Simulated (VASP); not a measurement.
Here is a VASP 6.6.1 calculation.

File INCAR:

```
  PREC = Accurate
  ENCUT = 520
  EDIFF = 1E-8
  ISMEAR = -1
  SIGMA = 0.05
  LREAL = False
  LASPH = True
  NELM = 120
  ALGO = Normal
  ISIF = 2
  LWAVE = False
  LCHARG = False
  GGA = PE
  LEFG = True
  NBANDS = 12
  GGA_COMPAT = False
```

KPOINTS

```
regular mesh
0
Gamma
  9 9 14
```

Contents of POSCAR:

```
Be
1.0
    3.7961198385      0.0000000000      0.0000000000
    0.0000000000      3.7961198385      0.0000000000
    0.0000000000      0.0000000000      2.3113002848
Be
4
Direct
    0.2974080000      0.2974080000      0.0000000000
    0.7025920000      0.7025920000      0.0000000000
    0.2025920000      0.7974080000      0.5000000000
    0.7974080000      0.2025920000      0.5000000000
```

Potentials or basis: VASP PAW PBE potentials, release 64 (Be).

Run with:

```sh
$ cat potpaw_PBE.64/Be/POTCAR > POTCAR
$ mpirun -np 1 vasp_std > vasp.out
```

Q: What does it give for the pressure?

A: -4.3 GPa.

Q: Estimate the band gap on the k mesh.

A: Zero (bands 4 and 5 overlap by 2.06 eV).

Forces on the atoms (eV/Å):
```
Be   0.018  0.018  0.000
Be  -0.018 -0.018  0.000
Be  -0.018  0.018  0.000
Be   0.018 -0.018  0.000
```

Caveat: the cell stands under tension; without QUAD_EFG the Cq values of the log hold for a quadrupole moment of 1 mb, not for the nuclei.

Run time: the VASP run behind this (4 atoms in its input) took 29 s of wall time on one MPI rank of Intel Xeon Platinum 8259CL (Skylake/Cascade Lake). The host was shared with other jobs, which can slow a run.
